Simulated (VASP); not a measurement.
Set up this calculation in VASP 6.6.1, as the native input.

```
Task                   : single point
Functional             : LDA
Potentials or basis    : VASP PAW LDA potentials, release 64 (B, As)
Cutoff                 : 420 eV
k mesh                 : 12 × 12 × 1
Occupations            : gaussian, width 0.04 eV
Spin                   : no spin polarisation
Dipole correction      : yes
Further INCAR settings : ALGO = Normal; EDIFF = 1e-06; NBANDS = 11; NELMDL = -8
```

The structure of BAs (l.b) lies in POSCAR:

```
BAs
1.0
    3.3661435477      0.0000000000      0.0000000000
   -1.6830717739      2.9151658251      0.0000000000
    0.0000000000      0.0000000000     21.3400000000
B As
1 1
Direct
    0.3333333333      0.6666666667      0.6544193272
    0.0000000000      0.0000000000      0.6521200668
```

The input as run:

INCAR

```
PREC = Accurate
ENCUT = 420
EDIFF = 1E-6
ISMEAR = 0
SIGMA = 0.04
LREAL = F
LASPH = T
NELM = 120
ALGO = Normal
ISIF = 2
LWAVE = F
LCHARG = T
LDIPOL = T
IDIPOL = 3
DIPOL = 0.5 0.5 0.653
GGA = CA
LELF = T
LVHAR = T
LVACPOTAV = T
NBANDS = 11
GGA_COMPAT = F
NELMDL = -8
```

KPOINTS

```
regular mesh
0
Gamma
  12 12 1
```

Potentials or basis: VASP PAW LDA potentials, release 64 (B, As).

Run with:

```console
$ cat potpaw_LDA.64/B/POTCAR potpaw_LDA.64/As/POTCAR > POTCAR
$ mpirun -np 1 vasp_std > vasp.out
```

Results of the run:

- Largest force: 0.084 eV/Å
- Band gap on the k mesh: 0.73 eV, direct

Run time: 20 s on 1 thread of Intel(R) Xeon(R) 6975P-C (Granite Rapids) (shared host), peak memory 0.22 GiB.
